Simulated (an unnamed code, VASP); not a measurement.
InPd: VASP beside the unnamed code

The input POSCAR:

```
InPd
1.0
    3.3149408331      0.0000000000      0.0000000000
    0.0000000000      3.3149408331      0.0000000000
    0.0000000000      0.0000000000      3.3149408331
In Pd
1 1
Direct
    0.0000000000      0.0000000000      0.0000000000
    0.5000000000      0.5000000000      0.5000000000
```

File INCAR.step1:

```
SYSTEM = InPd
  PREC = Accurate
  ENCUT = 520
  EDIFF = 1E-5
  ISMEAR = -1
  SIGMA = 0.05
  LREAL = .False.
  LASPH = .True.
  NELM = 80
  ALGO = Normal
  ISIF = 2
  LWAVE = .True.
  LCHARG = .False.
  NBANDS = 18
  GGA = PE
```

INCAR.step2

```
SYSTEM = InPd
  PREC = Accurate
  ENCUT = 520
  EDIFF = 1E-6
  ISMEAR = -1
  SIGMA = 0.05
  LREAL = .False.
  LASPH = .True.
  NELM = 80
  ALGO = Normal
  ISIF = 2
  LWAVE = .False.
  LCHARG = .False.
  GGA = PE
  LHFCALC = .True.
  AEXX = 0.25
  PRECFOCK = Normal
  NBANDS = 18
  ISTART = 1
```

File KPOINTS:

```
regular mesh
0
Gamma
  4 4 4
  0 0 0
```

Contents of input.yaml:

```yaml
crystal:
  lattice:
    - [3.3149408331, 0.0, 0.0]
    - [0.0, 3.3149408331, 0.0]
    - [0.0, 0.0, 3.3149408331]
  atoms:
    - { symbol: In, position: [0.0, 0.0, 0.0] }
    - { symbol: Pd, position: [0.5, 0.5, 0.5] }
hamiltonian:
  xc: pbe0
  pseudopotentials: { kind: paw }
kpoints:
  mp_grid: { grid: [4, 4, 4] }
scf:
  occupations: { method: fermi_dirac, width: 0.05 }
output:
  forces: true
  stress: true
  eigenvalues: true
```

Alike in both runs: task single point; functional PBE0; k mesh 4 × 4 × 4; occupations fermi-dirac, width 0.05 eV; no spin polarisation.

|  | VASP | unnamed code |
| --- | --- | --- |
| version | VASP 6.6.1 | unnamed code |
| potentials or method | VASP PAW PBE potentials, release 64 (In_d, Pd) | unnamed-code PAW |
| plane-wave cutoff (eV) | 520 | 420 |
| valence electrons in the cell | 23 | 31 |

```tsv
	VASP	unnamed code	unnamed code less VASP
gap on the k mesh at the Fermi level (eV)	none	none	-
pressure (GPa)	-4.7	-5.5	-0.85
```

A gap of «none» marks a metal or a gap that the smearing closes. VASP's potentials hold 23 valence electrons a cell and the unnamed code's 31, so a difference there can come from the potentials and not from the codes.

The k mesh is coarse, so the values compare programs but aren't converged.

Time and hardware:

- unnamed code: 52 s of wall time on 2 threads of an AMD EPYC (Zen 3), started by `dft run input.yaml --threads 2 --pin off --max-ram 5632MiB --backend cpu --events-out ev --progress --plain --runs-dir out`.

Each run was timed once on a host shared with other jobs, which can slow it. A run may also have computed things that aren't shown. The unnamed code was a development build.
